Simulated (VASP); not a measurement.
AgCl:

```
Ag Cl
1.0
     4.00486    0.00000    0.00000
    -2.00243    3.46831    0.00000
     0.00000    0.00000    6.20104
Ag Cl
2 2
Direct
  0.00000 0.00000 0.00000
  0.00000 0.00000 0.50000
  0.33333 0.66667 0.25000
  0.66667 0.33333 0.75000
```

Program: VASP 6.6.1. Alike in all runs: task single point; potentials or basis VASP PAW PBE potentials, release 64 (Ag, Cl); no spin polarisation; cell as given; smearing gaussian 0.01 eV.

Q: Order these runs on this cell by their band gap on the k mesh, lowest first.
A. level PBEsol; k mesh 6 × 6 × 2; cutoff (eV) 500
B. level r2SCAN; k mesh 3 × 3 × 2; cutoff (eV) 550
C. level PBE; k mesh 6 × 6 × 2; cutoff (eV) 500

A: A (0.74 eV), C (0.91 eV), B (1.43 eV).

Caveats: all runs use coarse meshes; semilocal functionals underestimate gaps, and a narrow one can read as zero (at least some runs).

Time and hardware: 3 timed runs behind this (inputs of 4 atoms) took 27 to 65 s of wall time each, on one MPI rank of Intel Xeon Platinum 8259CL (Skylake/Cascade Lake). The hosts were shared with other jobs.
